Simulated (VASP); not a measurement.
Here is a VASP 6.6.1 calculation.

Contents of INCAR:

```
PREC = Accurate
ENCUT = 500
EDIFF = 1E-7
ISMEAR = 0
SIGMA = 0.15
LREAL = F
LASPH = T
NELM = 120
ALGO = Normal
ISIF = 3
LWAVE = F
LCHARG = F
GGA = PE
IBRION = 2
NSW = 36
EDIFFG = -0.08
GGA_COMPAT = F
NELMIN = 4
```

File KPOINTS:

```
Automatic mesh
0
Gamma
  3 3 3
```

File POSCAR:

```
Na3GeBH2
1.0
    4.8047509400      0.0000000000      0.0000000000
    0.0000000000      4.8047509400      0.0000000000
    0.0000000000      0.0000000000      4.4780695500
Na Ge B H
3 1 1 2
Direct
    0.5000000000      0.0000000000      0.0000000000
    0.0000000000      0.5000000000      0.0000000000
    0.0000000000      0.0000000000      0.0000000000
    0.5000000000      0.5000000000      0.5000000000
    0.0000000000      0.0000000000      0.5000000000
    0.5000000000      0.5000000000      0.1060102300
    0.5000000000      0.5000000000      0.8939897700
```

Potentials or basis: VASP PAW PBE potentials, release 64 (Na_pv, Ge_d, B, H).

The run is started by

```bash
$ cat potpaw_PBE.64/Na_pv/POTCAR potpaw_PBE.64/Ge_d/POTCAR potpaw_PBE.64/B/POTCAR potpaw_PBE.64/H/POTCAR > POTCAR
$ mpirun -np 1 vasp_std > vasp.out
```

(1) Predict the relaxed volume.

(2) What does it give for the space group after relaxing (to 0.1 Å)?

## Answers

(1) 19.05 Å³/atom.

(2) P4/mmm (No. 123).

Caveat: the k points lie up to 0.45 Å⁻¹ apart in the final cell; the volume moved by over 15 % at a fixed basis, so the end points are rough.

The PBE cell relaxation behind this (7 atoms in its input) took 83 s of wall time on one MPI rank of Intel Xeon 8481C. The host was shared, so the time is rough.
